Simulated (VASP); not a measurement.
Set up this calculation in VASP 6.6.1, as the native input.

| Property | Result |
| --- | --- |
| Task | G0W0 quasiparticle levels |
| Functional | PBE |
| Potentials or basis | VASP PAW PBE potentials, release 64 (Ga_d_GW, P_GW) |
| Cutoff | 500 eV |
| k mesh | 4 × 4 × 4 |
| Occupations | gaussian, width 0.01 eV |
| Spin | no spin polarisation |
| Dipole correction | no |
| GW scheme | G0W0 |
| GW iterations | 1 |
| Cutoff of the response function | 100 |
| Frequency points | 48 |
| Empty bands | 30 |
| Further INCAR settings | ALGO = EVGW0; EDIFF = 1e-08; NBANDS = 39 |

GaP:

```xyz
2
Lattice="0.0000 2.7254 2.7254 2.7254 0.0000 2.7254 2.7254 2.7254 0.0000" Properties=species:S:1:pos:R:3 pbc="T T T"
Ga    0.0000    0.0000    0.0000
P     1.3627    1.3627    1.3627
```

One way to write it, as run:

POSCAR

```
GaP
1.0
    0.0000000000      2.7254101930      2.7254101930
    2.7254101930      0.0000000000      2.7254101930
    2.7254101930      2.7254101930      0.0000000000
Ga P
1 1
Direct
    0.0000000000      0.0000000000      0.0000000000
    0.2500000000      0.2500000000      0.2500000000
```

INCAR.step1

```
SYSTEM = GaP
PREC = Accurate ; ENCUT = 500
EDIFF = 1E-8 ; ISMEAR = 0
SIGMA = 0.01 ; LREAL = .FALSE.
LASPH = .TRUE. ; NELM = 100
ALGO = Normal ; LWAVE = .TRUE.
LCHARG = .FALSE. ; GGA = PE
```

INCAR.step2

```
SYSTEM = GaP
PREC = Accurate ; ENCUT = 500
EDIFF = 1E-8 ; ISMEAR = 0
SIGMA = 0.01 ; LREAL = .FALSE.
LASPH = .TRUE. ; NELM = 1
ALGO = Exact ; LWAVE = .TRUE.
LCHARG = .FALSE. ; GGA = PE
NBANDS = 39 ; LOPTICS = .TRUE.
ISTART = 1
```

INCAR.step3

```
SYSTEM = GaP
PREC = Accurate ; ENCUT = 500
EDIFF = 1E-8 ; ISMEAR = 0
SIGMA = 0.01 ; LREAL = .FALSE.
LASPH = .TRUE. ; ALGO = EVGW0
LWAVE = .FALSE. ; LCHARG = .FALSE.
GGA = PE ; NELMGW = 1
NBANDS = 39 ; ENCUTGW = 100.0
NOMEGA = 48 ; PRECFOCK = Fast
ISTART = 1 ; NBANDSGW = 17
```

KPOINTS

```
Automatic mesh
0
G
  4 4 4
  0 0 0
```

Potentials or basis: VASP PAW PBE potentials, release 64 (Ga_d_GW, P_GW).

Launch:

```console
$ cat potpaw_PBE.64/Ga_d_GW/POTCAR potpaw_PBE.64/P_GW/POTCAR > POTCAR
$ cp INCAR.step1 INCAR
$ mpirun -np 1 vasp_std > vasp.out
$ cp INCAR.step2 INCAR
$ mpirun -np 1 vasp_std > vasp.out
$ cp INCAR.step3 INCAR
$ mpirun -np 1 vasp_std > vasp.out
```

It gave:

```yaml
Quasiparticle_gap: 1.98 eV
Least_direct_quasiparticle_gap: 2.76 eV
Band_gap_of_the_starting_levels_on_the_mesh: 1.63 eV
Least_direct_gap_of_the_starting_levels_on_the_mesh: 1.81 eV
```

Caveat: the k points lie up to 0.50 Å⁻¹ apart; bands, screening cutoff and mesh are small and nothing is extrapolated, so the quasiparticle values aren't converged.

It took 49 s on 1 thread of AMD EPYC 9R45 96-Core Processor (Zen 5) (shared host), peak memory 0.34 GiB.
